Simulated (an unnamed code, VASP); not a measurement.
**Si in VASP and in the unnamed code**

```xyz
6
Lattice="3.8495 0.0000 0.0000 -1.9247 3.3337 0.0000 0.0000 0.0000 21.0720" Properties=species:S:1:pos:R:3 pbc="T T T"
Si    0.0000    0.0000    7.0617
Si    1.9247    1.1112    7.7290
Si    1.9247    1.1112   10.1564
Si    0.0000    2.2225   10.9156
Si    0.0000    2.2225   13.3430
Si    0.0000    0.0000   14.0103
```

Alike in both runs: functional r2SCAN; k mesh 9 × 9 × 1; occupations gaussian, width 0.03 eV; no spin polarisation.

The unnamed code relaxed the structure, and its values are those at the end. VASP's run is a single point on that final structure, the one shown.

|  | VASP | unnamed code |
| --- | --- | --- |
| version | VASP 6.6.1 | unnamed code |
| potentials or method | VASP PAW PBE potentials, release 64 (Si) | scalar-relativistic, plane waves, PAW |
| plane-wave cutoff (eV) | 440 | 500 |
| valence electrons in the cell | 24 | 24 |

The unnamed code gave:

```
gap on the k mesh at the Fermi level (eV) : none
rms of the force components (eV/Å)        : 0.000
```

What did VASP give for the same quantities?

gap on the k mesh at the Fermi level (eV): none; rms of the force components (eV/Å): 0.006.

VASP's potentials were made for PBE, not for r2SCAN. A gap of «none» marks a metal or a gap that the smearing closes. The unnamed code's warnings: structure snapped to symmetry, xc potential rough in thin density.

How long it took:

|  | VASP | unnamed code |
| --- | --- | --- |
| wall time | not given | 53 s |
| run on | 1 core | 2 threads |
| processor | Intel Xeon 8481C | AMD EPYC 7R43 (Zen 3) |
| launch command | `mpirun -np 1 vasp_std > vasp.out` | `dft run input.yaml --threads 2 --pin off --max-ram 5120MiB --backend cpu --events-out ev --progress --plain --runs-dir out` |

Each time is that of a single run on a shared host, so it is rough. The unnamed code's time covers its whole relaxation, of 5 steps. The unnamed code was a development build. These times show the scale of the cost.
